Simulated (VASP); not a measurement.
# Bi5Au (P1) in VASP: single point with PBE

Aim: the single point of Bi5Au with PBE.

Program: VASP 6.6.1. These are calculated values, not measurements. Logs are shortened: lines on timing, memory, paths and dates and some standing lists are left out, and cuts for length are marked.

**1. The cell of the first run**

The typed cell holds 12 atoms: a = 6.361 Å, b = 7.668 Å, c = 8.507 Å, α = 91.32°, β = 89.60°, γ = 108.13°.

**2. Single point, PBE**

Input file INCAR:

```
SYSTEM = Bi5Au
ALGO     = Fast           ! electronic algorithm
EDIFF    = 1E-6           ! SCF threshold, eV
ENCUT    = 520            ! plane-wave cutoff, eV
GGA      = PE             ! functional
ISIF     = 2              ! what is computed and relaxed
ISMEAR   = 0              ! smearing method
ISYM     = 0            
LASPH    = .TRUE.         ! aspherical terms in the spheres
LCHARG   = .TRUE.         ! write CHGCAR
LELF     = .TRUE.         ! ELF
LREAL    = .FALSE.        ! projectors in reciprocal space
LVHAR    = .TRUE.       
LWAVE    = .FALSE.        ! write WAVECAR
NBANDS   = 98             ! bands
NELM     = 60             ! most SCF steps
PREC     = Accurate       ! precision mode
SIGMA    = 0.1            ! smearing width, eV
```

Input file KPOINTS:

```
Automatic mesh
0
Gamma
  2 2 2
  0.5 0.5 0.5
```

Input file POSCAR:

```
Bi5Au
1.0
   -3.5431986142     -4.0175491946      3.4305632576
   -4.6678733404      3.9272004087     -4.6455867697
    1.0737387651     -6.0581830989     -5.8755647353
Au Bi
2 10
Direct
    0.7955211876      0.0248162213      0.6098123610
    0.2958979786      0.0245880414      0.6098810426
    0.5994962059      0.6496380380      0.6955024882
    0.0994983213      0.6496276144      0.6958876765
    0.7329897698      0.8819426260      0.2835229112
    0.2329340711      0.8817089044      0.2834425680
    0.9735091741      0.3405154494      0.4231207160
    0.4732914271      0.3400129214      0.4227891451
    0.5307033815      0.5072912477      0.0527784461
    0.0306028316      0.5069437561      0.0529557285
    0.3651556188      1.0940951078     -0.0603884002
    0.8650789159      0.0939391994     -0.0604061135
```

Potentials or basis: VASP PAW PBE potentials, release 64 (Au, Bi_d).

The run is started by

```bash
$ cat potpaw_PBE.64/Au/POTCAR potpaw_PBE.64/Bi_d/POTCAR > POTCAR
$ mpirun -np 1 vasp_std > vasp.out
```

OUTCAR:

```text
SYSTEM = Bi5Au
   EDIFF = 1E-6
   ENCUT = 520
   GGA = PE
   ISIF = 2
   ISMEAR = 0
   ISYM = 0
   LASPH = .TRUE.
   LREAL = .FALSE.
   NELM = 60
   PREC = Accurate

 ion  position               nearest neighbor table
   1  0.796  0.025  0.610-   7 2.85  12 2.85   3 2.87   5 2.94   2 3.18   2 3.18
   2  0.296  0.025  0.610-   8 2.85  11 2.85   4 2.87   6 2.95   1 3.18   1 3.18
   3  0.599  0.650  0.696-   1 2.87   4 3.18   4 3.18   8 3.20   9 3.23  12 3.86
   4  0.099  0.650  0.696-   2 2.87   3 3.18   3 3.18   7 3.20  10 3.23  11 3.86
   5  0.733  0.882  0.284-   1 2.94   6 3.18   6 3.18   9 3.35  12 3.35   7 3.55
   6  0.233  0.882  0.283-   2 2.95   5 3.18   5 3.18  10 3.35  11 3.35   8 3.55
   7  0.974  0.341  0.423-   1 2.85   8 3.18   8 3.18   4 3.20  10 3.40   5 3.55
   8  0.473  0.340  0.423-   2 2.85   7 3.18   7 3.18   3 3.20   9 3.40   6 3.55
   9  0.531  0.507  0.053-  11 3.14  10 3.18  10 3.18   3 3.23   5 3.35   8 3.40
  10  0.031  0.507  0.053-  12 3.14   9 3.18   9 3.18   4 3.23   6 3.35   7 3.40
  11  0.365  0.094  0.940-   2 2.85   9 3.14  12 3.18  12 3.18   6 3.35   4 3.86
  12  0.865  0.094  0.940-   1 2.85  10 3.14  11 3.18  11 3.18   5 3.35   3 3.86

IMPORTANT INFORMATION: All symmetrisations will be switched off!
NOSYMM: (Re-)initialisation of all symmetry stuff for point group C_1.

----------------------------------------------------------------------------------------

                                     Primitive cell

  volume of cell :     394.2501

  direct lattice vectors                    reciprocal lattice vectors
    -3.543198614 -4.017549195  3.430563258    -0.129913309 -0.082218212  0.061032436
    -4.667873340  3.927200409 -4.645586770    -0.112589319  0.043461660 -0.065387793
     1.073738765 -6.058183099 -5.875564735     0.013167692 -0.082368200 -0.082861771

  length of vectors
     6.361110140  7.667686809  8.507453106     0.165415418  0.137261918  0.117575430

  position of ions in fractional coordinates (direct lattice)
     0.795521188  0.024816221  0.609812361
     0.295897979  0.024588041  0.609881043
     0.599496206  0.649638038  0.695502488
     0.099498321  0.649627614  0.695887676
     0.732989770  0.881942626  0.283522911
     0.232934071  0.881708904  0.283442568
     0.973509174  0.340515449  0.423120716
     0.473291427  0.340012921  0.422789145
     0.530703381  0.507291248  0.052778446
     0.030602832  0.506943756  0.052955729
     0.365155619  0.094095108  0.939611600
     0.865078916  0.093939199  0.939593886

  ion indices of the primitive-cell ions
   primitive index   ion index
                 1           1
                 2           2
[... 75 lines left out ...]
   EFERMI =   0.00;   METHOD = LEGACY
   ISMEAR =     0;   SIGMA  =   0.10  broadening in eV -4-tet -1-fermi 0-gaus
   EFERMI_NEDOS =   21; number of points for ismear=-14 and -15
   IALGO  =     68    algorithm
   IMIX   =      4    mixing-type and parameters
     AMIX     =   0.40;   BMIX     =  1.00
     AMIX_MAG =   1.60;   BMIX_MAG =  1.00
  volume/ion in A,a.u.               =      32.85       221.71
  Fermi-wavevector in a.u.,A,eV,Ry     =   1.241634  2.346349 20.975500  1.541656
  Thomas-Fermi vector in A             =   2.376024
   LORBIT       =      0    0 simple, 1 ext, 2 COOP (PROOUT), +10 PAW based schemes
   GGA     = PE    functional components
   LHFCALC =     F    Hartree Fock is set to
   AEXX    =    0.0000 exact exchange contribution
   IVDW    =     0    specifies the selected vdW correction
   LEPSILON=     F    determine dielectric tensor
   LRPA    =     F    only Hartree local field effects (RPA)
 non-spin polarized calculation
 RMM-DIIS sequential band-by-band and
 Gauss-broadening in eV      SIGMA  =   0.10
  energy-cutoff  :      520.00
  volume of cell :      394.25
 maximum number of plane-waves:     10633
   NGX = 23   NGY = 29   NGZ = 31

 number of electron     172.0000008 magnetization

 Free energy of the ion-electron system (eV)
  ---------------------------------------------------
  ext. energy  EPLUGINS =         0.00000000
  ---------------------------------------------------
  free energy    TOTEN  =       -46.61233340 eV

  energy without entropy =      -46.59294894  energy(sigma->0) =      -46.60264117

 E-fermi :   6.0230     XC(G=0):  -9.7273

 val. band max:        5.9466286314   @ k =   0.2500  -0.2500   0.2500
 cond. band min:       6.0902079156   @ k =  -0.2500   0.2500   0.2500
 fundamental gap:      0.1435792842
 Fermi energy:         6.0229714587

 k-point     1 :       0.2500    0.2500    0.2500
  band No.  band energies     occupation
      1     -16.5686      2.00000
      2     -16.5631      2.00000
      3     -16.5415      2.00000
      4     -16.5267      2.00000
      5     -16.5121      2.00000
      6     -16.4954      2.00000
[... 393 lines left out ...]
     97       9.5594      0.00000
     98       9.7455      0.00000

------------------------ aborting loop because EDIFF is reached ----------------------------------------

  FORCE on cell =-STRESS in cart. coord.  units (eV):
  Direction    XX          YY          ZZ          XY          YZ          ZX
  --------------------------------------------------------------------------------------
  -------------------------------------------------------------------------------------
  Total       -0.1408350     -0.2499297     -0.2139978     -0.0594241     -0.0887207      0.0136348
  in kB       -0.5723339     -1.0156793     -0.8696571     -0.2414912     -0.3605484      0.0554099
  external PRESSURE =      -0.8192234 kB  Pullay stress =       0.0000000 kB

 VOLUME and BASIS-vectors are now :
 -----------------------------------------------------------------------------
  energy-cutoff  :      520.00
  volume of cell :      394.25
      direct lattice vectors                 reciprocal lattice vectors
    -3.543198614 -4.017549195  3.430563258    -0.129913309 -0.082218212  0.061032436
    -4.667873340  3.927200409 -4.645586770    -0.112589319  0.043461660 -0.065387793
     1.073738765 -6.058183099 -5.875564735     0.013167692 -0.082368200 -0.082861771

 POSITION                                       TOTAL-FORCE (eV/Angst)
 -----------------------------------------------------------------------------------
     -2.27975     -6.79294     -0.96919        -0.000287      0.006471      0.015585
     -0.50835     -4.78699     -2.68252        -0.000790      0.010629      0.015191
     -4.40977     -4.07073     -5.04781         0.014720      0.010173      0.028960
     -2.63772     -2.06434     -6.76530         0.012966      0.012466      0.029287
     -6.40950     -1.19889     -3.24843         0.003471     -0.013846     -0.007973
     -4.63669      0.80968     -4.96235         0.000257     -0.012672     -0.013862
     -4.58450     -5.13719     -0.72828        -0.017126      0.016805      0.000722
     -2.81014     -3.12751     -2.44003        -0.021368      0.016295     -0.004202
     -4.19169     -0.45963     -0.84616        -0.004335     -0.004335     -0.019210
     -2.41792      1.54711     -2.56121        -0.004702     -0.001238     -0.021106
     -0.72415     -6.78984     -4.70519         0.008754     -0.020692     -0.012000
     -2.49476     -8.79881     -2.98934         0.008441     -0.020056     -0.011392
 -----------------------------------------------------------------------------------
    total drift:                                0.001997      0.002758      0.002521

  FREE ENERGIE OF THE ION-ELECTRON SYSTEM (eV)
  ---------------------------------------------------
  free  energy   TOTEN  =       -46.6123333955 eV

  energy  without entropy=      -46.5929489385  energy(sigma->0) =      -46.60264117
```

OSZICAR:

```text
N       E                     dE             d eps       ncg     rms          rms(c)
DAV:   1     0.235166201962E+04    0.23517E+04   -0.84712E+04   784   0.210E+03
DAV:   2     0.320301609063E+03   -0.20314E+04   -0.20037E+04   784   0.625E+02
DAV:   3    -0.203767193768E+02   -0.34068E+03   -0.32798E+03   862   0.247E+02
DAV:   4    -0.459547745003E+02   -0.25578E+02   -0.24995E+02   872   0.657E+01
DAV:   5    -0.472653679276E+02   -0.13106E+01   -0.13040E+01   976   0.137E+01    0.700E+00
RMM:   6    -0.466561071066E+02    0.60926E+00   -0.39615E+00   842   0.499E+00    0.500E+00
RMM:   7    -0.466218760266E+02    0.34231E-01   -0.40462E-01  1099   0.240E+00    0.323E+00
RMM:   8    -0.466176339660E+02    0.42421E-02   -0.20418E-01   879   0.153E+00    0.636E-01
RMM:   9    -0.466107584400E+02    0.68755E-02   -0.81154E-02  1203   0.114E+00    0.241E-01
RMM:  10    -0.466123629825E+02   -0.16045E-02   -0.19291E-02  1148   0.407E-01    0.164E-01
RMM:  11    -0.466122882644E+02    0.74718E-04   -0.35754E-03  1218   0.190E-01    0.468E-02
RMM:  12    -0.466123307496E+02   -0.42485E-04   -0.75860E-04  1318   0.838E-02    0.168E-02
RMM:  13    -0.466123372018E+02   -0.64522E-05   -0.98341E-05  1279   0.287E-02    0.537E-03
RMM:  14    -0.466123355439E+02    0.16579E-05   -0.13870E-05   920   0.122E-02    0.492E-03
RMM:  15    -0.466123334847E+02    0.20592E-05   -0.38148E-06   688   0.732E-03    0.247E-03
RMM:  16    -0.466123333955E+02    0.89261E-07   -0.10509E-06   530   0.489E-03
   1 F= -.46612333E+02 E0= -.46602641E+02  d E =-.193845E-01
```

stdout:

```text
POSCAR found type information on POSCAR AuBi
 POSCAR found :  2 types and      12 ions
 scaLAPACK will be used
 LDA part: xc-table for (Slater+PW92), standard interpolation
 POSCAR, INCAR and KPOINTS ok, starting setup
 FFT: planning ... GRIDC
 FFT: planning ... GRID_SOFT
 FFT: planning ... GRID
 WAVECAR not read
 entering main loop
```

It took 6.3 min on 1 thread of Intel Xeon Platinum 8488C (Sapphire Rapids), shared host; peak memory 0.48 GiB.

What came out:

```yaml
Free_energy: -46.6123 eV
Pressure: -0.1 GPa
Largest_force: 0.034 eV/Å
Band_gap_on_the_k_mesh: zero (bands 86 and 87 overlap by 0.20 eV)
```

Forces in eV/Å, atoms in the order of the input:
```
Au   0.000  0.006  0.016
Au  -0.001  0.011  0.015
Bi   0.015  0.010  0.029
Bi   0.013  0.012  0.029
Bi   0.003 -0.014 -0.008
Bi   0.000 -0.013 -0.014
Bi  -0.017  0.017  0.001
Bi  -0.021  0.016 -0.004
Bi  -0.004 -0.004 -0.019
Bi  -0.005 -0.001 -0.021
Bi   0.009 -0.021 -0.012
Bi   0.008 -0.020 -0.011
```

Levels at points of the mesh, in eV from the Fermi level:
```
           k point  band 83  band 84  band 85  band 86  band 87  band 88  band 89  band 90
(0.25, 0.25, 0.25)    -0.70    -0.53    -0.46    -0.37     0.48     1.22     1.40     1.86
```

Caveat: the k points lie up to 0.52 Å⁻¹ apart; spin-orbit coupling is left out, which moves the levels of the heavy elements.

The gap in the log of VASP goes by the Fermi energy; the results here count the filled bands.